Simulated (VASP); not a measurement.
# InSb (R3m) in VASP: a series of runs, part 2 of 2

VASP 6.6.1.

## 3. Single point, PBEsol (strained cell)

Input file INCAR:

```
PREC = Accurate ; ENCUT = 500
EDIFF = 1E-6 ; ISMEAR = 0
SIGMA = 0.1 ; LREAL = False
LASPH = True ; NELM = 120
ALGO = Normal ; ISIF = 2
LWAVE = False ; LCHARG = False
GGA = PS ; NBANDS = 16
GGA_COMPAT = False
```

Input file KPOINTS:

```
Automatic mesh
0
Gamma
  9 9 9
```

Input file POSCAR:

```
InSb
1.0
   -0.0268310239      3.2408007702      3.2408007702
    3.2408007702     -0.0268310239      3.2408007702
    3.2408007702      3.2408007702     -0.0268310239
In Sb
1 1
Direct
   -0.0007251984     -0.0007251984     -0.0007251984
    0.2507251984      0.2507251984      0.2507251984
```

Potentials or basis: VASP PAW PBE potentials, release 64 (In_d, Sb).

Started as:

```bash
$ cat potpaw_PBE.64/In_d/POTCAR potpaw_PBE.64/Sb/POTCAR > POTCAR
$ mpirun -np 1 vasp_std > vasp.out
```

OUTCAR:

```text
PREC = Accurate
   ENCUT = 500
   EDIFF = 1E-6
   ISMEAR = 0
   LREAL = False
   LASPH = True
   NELM = 120
   ISIF = 2
   GGA = PS

 ion  position               nearest neighbor table
   1  0.999  0.999  0.999-   2 2.81   2 2.82   2 2.82   2 2.82
   2  0.251  0.251  0.251-   1 2.81   1 2.82   1 2.82   1 2.82

  LATTYP: Found a trigonal (rhomboedric) cell.
 ALAT       =     4.5832629390
 COS(alpha) =     0.4917040143

  Lattice vectors:

 A1 = (  -0.0268310239,   3.2408007702,   3.2408007702)
 A2 = (   3.2408007702,  -0.0268310239,   3.2408007702)
 A3 = (   3.2408007702,   3.2408007702,  -0.0268310239)

Analysis of symmetry for initial positions (statically):
=====================================================================
 Subroutine PRICEL returns:
 Original cell was already a primitive cell.

 Routine SETGRP: Setting up the symmetry group for a
 trigonal (rhombohedral) supercell.

 Subroutine GETGRP returns: Found  6 space group operations
 (whereof  6 operations were pure point group operations)
 out of a pool of 12 trial point group operations.

The static configuration has the point symmetry C_3v.

Analysis of symmetry for dynamics (positions and initial velocities):
=====================================================================
 Subroutine PRICEL returns:
 Original cell was already a primitive cell.

 Routine SETGRP: Setting up the symmetry group for a
 trigonal (rhombohedral) supercell.

 Subroutine GETGRP returns: Found  6 space group operations
 (whereof  6 operations were pure point group operations)
 out of a pool of 12 trial point group operations.

The dynamic configuration has the point symmetry C_3v.

 Subroutine INISYM returns: Found  6 space group operations
 (whereof  6 operations are pure point group operations),
 and found     1 'primitive' translations

----------------------------------------------------------------------------------------

                                     Primitive cell

  volume of cell :      68.9203

  direct lattice vectors                    reciprocal lattice vectors
    -0.026831024  3.240800770  3.240800770    -0.152379963  0.153652069  0.153652069
     3.240800770 -0.026831024  3.240800770     0.153652069 -0.152379963  0.153652069
     3.240800770  3.240800770 -0.026831024     0.153652069  0.153652069 -0.152379963

  length of vectors
     4.583262939  4.583262939  4.583262939     0.265400773  0.265400773  0.265400773

  position of ions in fractional coordinates (direct lattice)
     0.999274802  0.999274802  0.999274802
     0.250725198  0.250725198  0.250725198

  ion indices of the primitive-cell ions
   primitive index   ion index
                 1           1
                 2           2

----------------------------------------------------------------------------------------

 KPOINTS: Automatic mesh

Automatic generation of k-mesh.
 Grid dimensions read from file:
 generate k-points for:    9    9    9

 Generating k-lattice:

  Cartesian coordinates                     Fractional coordinates (reciprocal lattice)
    -0.016931107  0.017072452  0.017072452     0.111111111  0.000000000 -0.000000000
     0.017072452 -0.016931107  0.017072452     0.000000000  0.111111111 -0.000000000
     0.017072452  0.017072452 -0.016931107     0.000000000  0.000000000  0.111111111

  Length of vectors
     0.029488975  0.029488975  0.029488975

  Shift w.r.t. Gamma in fractional coordinates (k-lattice)
     0.000000000  0.000000000  0.000000000

 Subroutine IBZKPT returns following result:
 ===========================================

 Found     85 irreducible k-points:

 Following reciprocal coordinates:
            Coordinates               Weight
  0.000000  0.000000  0.000000      1.000000
  0.111111 -0.000000 -0.000000      6.000000
  0.222222 -0.000000 -0.000000      6.000000
  0.333333  0.000000  0.000000      6.000000
  0.444444 -0.000000 -0.000000      6.000000
  0.111111  0.111111 -0.000000      6.000000
[... 16 lines left out ...]
 -0.333333  0.333333  0.000000      6.000000
  0.444444  0.444444 -0.000000      6.000000
 [... further k-points ...]
   k-points           NKPTS =     85   k-points in BZ     NKDIM =     85   number of bands    NBANDS=     16
   number of dos      NEDOS =    301   number of ions     NIONS =      2
   total plane-waves  NPLWV =  46656
   dimension x,y,z NGX =    36 NGY =   36 NGZ =   36
   dimension x,y,z NGXF=    72 NGYF=   72 NGZF=   72
   ions per type =               1   1
   NGX,Y,Z   is equivalent  to a cutoff of  13.06, 13.06, 13.06 a.u.
   NGXF,Y,Z  is equivalent  to a cutoff of  26.12, 26.12, 26.12 a.u.
 SYSTEM =  unknown system
   PREC   = accura    normal or accurate (medium, high low for compatibility)
   ISTART =      0    job   : 0-new  1-cont  2-samecut
   ICHARG =      2    charge: 1-file 2-atom 10-const
   ISPIN  =      1    spin polarized calculation?
   LNONCOLLINEAR =      F non collinear calculations
   LSORBIT =      F    spin-orbit coupling
   LASPH  =      T    aspherical Exc in radial PAW
   ENCUT  =  500.0 eV  36.75 Ry    6.06 a.u.   8.36  8.36  8.36*2*pi/ulx,y,z
   NELM   =    120;   NELMIN=  2; NELMDL= -5     # of ELM steps
   EDIFF  = 0.1E-05   stopping-criterion for ELM
   LREAL  =      F    real-space projection
   EDIFFG = 0.1E-04   stopping-criterion for IOM
   NSW    =      0    number of steps for IOM
   IBRION =     -1    ionic relax: 0-MD 1-quasi-New 2-CG
   NFREE  =      0    steps in history (QN), initial steepest desc. (CG)
   ISIF   =      2    stress and relaxation
   ISYM   =      2    0-nonsym 1-usesym 2-fastsym
   POTIM  = 0.5000    time-step for ionic-motion
   TEBEG  =    0.0;   TEEND  =   0.0 temperature during run
   PSTRESS=    0.0 pullay stress
   NELECT =      18.0000    total number of electrons
   NUPDOWN=      -1.0000    fix difference up-down
   EMIN   =  10.00;   EMAX   =-10.00  energy-range for DOS
   EFERMI =   0.00;   METHOD = LEGACY
   ISMEAR =     0;   SIGMA  =   0.10  broadening in eV -4-tet -1-fermi 0-gaus
   EFERMI_NEDOS =   21; number of points for ismear=-14 and -15
   IALGO  =     38    algorithm
   IMIX   =      4    mixing-type and parameters
     AMIX     =   0.40;   BMIX     =  1.00
     AMIX_MAG =   1.60;   BMIX_MAG =  1.00
  volume/ion in A,a.u.               =      34.46       232.55
  Fermi-wavevector in a.u.,A,eV,Ry     =   1.046446  1.977495 14.899038  1.095048
  Thomas-Fermi vector in A             =   2.181284
   LORBIT       =      0    0 simple, 1 ext, 2 COOP (PROOUT), +10 PAW based schemes
   GGA     = PS    functional components
   LHFCALC =     F    Hartree Fock is set to
   AEXX    =    0.0000 exact exchange contribution
   IVDW    =     0    specifies the selected vdW correction
   LEPSILON=     F    determine dielectric tensor
   LRPA    =     F    only Hartree local field effects (RPA)
 non-spin polarized calculation
 Gauss-broadening in eV      SIGMA  =   0.10
  energy-cutoff  :      500.00
  volume of cell :       68.92
 maximum number of plane-waves:      1783
 NGX is ok and might be reduce to    36
   NGX = 17   NGY = 17   NGZ = 17

 number of electron      17.9999996 magnetization

 Free energy of the ion-electron system (eV)
  ---------------------------------------------------
  ext. energy  EPLUGINS =         0.00000000
  ---------------------------------------------------
  free energy    TOTEN  =        -7.69696227 eV

  energy without entropy =       -7.69674972  energy(sigma->0) =       -7.69685600

 E-fermi :   4.8621     XC(G=0):  -8.8114

 val. band max:        4.7921671922   @ k =   0.0000   0.0000   0.0000
 cond. band min:       4.8796431453   @ k =   0.0000   0.0000   0.0000
 fundamental gap:      0.0874759531
 Fermi energy:         4.8621410714

 k-point     1 :       0.0000    0.0000    0.0000
  band No.  band energies     occupation
      1      -9.6923      2.00000
      2      -9.6919      2.00000
      3      -9.6919      2.00000
      4      -9.6093      2.00000
      5      -9.6093      2.00000
      6      -5.8428      2.00000
[... 8 lines left out ...]
     15      13.0782      0.00000
     16      13.0782      0.00000
[... 419 lines left out ...]
 k-point    24 :       0.4444    0.4444   -0.0000
  band No.  band energies     occupation
      1      -9.7684      2.00000
      2      -9.6513      2.00000
      3      -9.6501      2.00000
      4      -9.6275      2.00000
      5      -9.6006      2.00000
      6      -4.0193      2.00000
[... 8 lines left out ...]
     15      14.8633      0.00000
     16      15.3621      0.00000

 [... further k-points ...]
[... 5 lines left out ...]
  --------------------------------------------------------------------------------------
  -------------------------------------------------------------------------------------
  Total        0.1023192      0.1023192      0.1023192      0.0949330      0.0949330      0.0949330
  in kB        2.3785952      2.3785952      2.3785952      2.2068894      2.2068894      2.2068894
  external PRESSURE =       2.3785952 kB  Pullay stress =       0.0000000 kB

 VOLUME and BASIS-vectors are now :
 -----------------------------------------------------------------------------
  energy-cutoff  :      500.00
  volume of cell :       68.92
      direct lattice vectors                 reciprocal lattice vectors
    -0.026831024  3.240800770  3.240800770    -0.152379963  0.153652069  0.153652069
     3.240800770 -0.026831024  3.240800770     0.153652069 -0.152379963  0.153652069
     3.240800770  3.240800770 -0.026831024     0.153652069  0.153652069 -0.152379963

 POSITION                                       TOTAL-FORCE (eV/Angst)
 -----------------------------------------------------------------------------------
      6.45009      6.45009      6.45009        -0.000529     -0.000529     -0.000529
      1.61837      1.61837      1.61837         0.000529      0.000529      0.000529
 -----------------------------------------------------------------------------------
    total drift:                               -0.000188     -0.000188     -0.000188

  FREE ENERGIE OF THE ION-ELECTRON SYSTEM (eV)
  ---------------------------------------------------
  free  energy   TOTEN  =        -7.6969622737 eV

  energy  without entropy=       -7.6967497201  energy(sigma->0) =       -7.69685600
```

OSZICAR:

```text
N       E                     dE             d eps       ncg     rms          rms(c)
DAV:   1     0.111400162006E+03    0.11140E+03   -0.77144E+03  2728   0.108E+03
DAV:   2    -0.579412421749E+00   -0.11198E+03   -0.10809E+03  3096   0.280E+02
DAV:   3    -0.763097279859E+01   -0.70516E+01   -0.70247E+01  3504   0.718E+01
DAV:   4    -0.782849378322E+01   -0.19752E+00   -0.19749E+00  3384   0.138E+01
DAV:   5    -0.783979110587E+01   -0.11297E-01   -0.11297E-01  4152   0.271E+00    0.397E+00
DAV:   6    -0.771998634966E+01    0.11980E+00   -0.17455E-01  3968   0.682E+00    0.225E+00
DAV:   7    -0.769731448625E+01    0.22672E-01   -0.66330E-02  3696   0.264E+00    0.600E-01
DAV:   8    -0.769654892010E+01    0.76557E-03   -0.75375E-03  3528   0.995E-01    0.256E-01
DAV:   9    -0.769696537903E+01   -0.41646E-03   -0.84760E-04  3264   0.249E-01    0.816E-02
DAV:  10    -0.769694164849E+01    0.23731E-04   -0.46041E-05  3624   0.461E-02    0.354E-02
DAV:  11    -0.769696167655E+01   -0.20028E-04   -0.34895E-05  3112   0.479E-02    0.226E-02
DAV:  12    -0.769696227371E+01   -0.59715E-06   -0.10779E-06  2624   0.810E-03
   1 F= -.76969623E+01 E0= -.76968560E+01  d E =-.212554E-03
```

Run time: 98 s. Hardware: 1 thread of Intel Xeon 8481C, shared host; peak memory 0.26 GiB.

What came out:

```yaml
Free_energy: -7.6970 eV
Pressure: 0.2 GPa
Band_gap_on_the_k_mesh: 0.09 eV
```

Stress tensor (GPa, compression positive):
```
0.24 0.22 0.22
0.22 0.24 0.22
0.22 0.22 0.24
```

Caveat: the cell differs from its parent crystal (strained cell); semilocal functionals underestimate gaps, and a narrow one can read as zero; the PAW data sets were made with another functional, which shifts forces and pressure a little; spin-orbit coupling is left out, which moves the levels of the heavy elements.
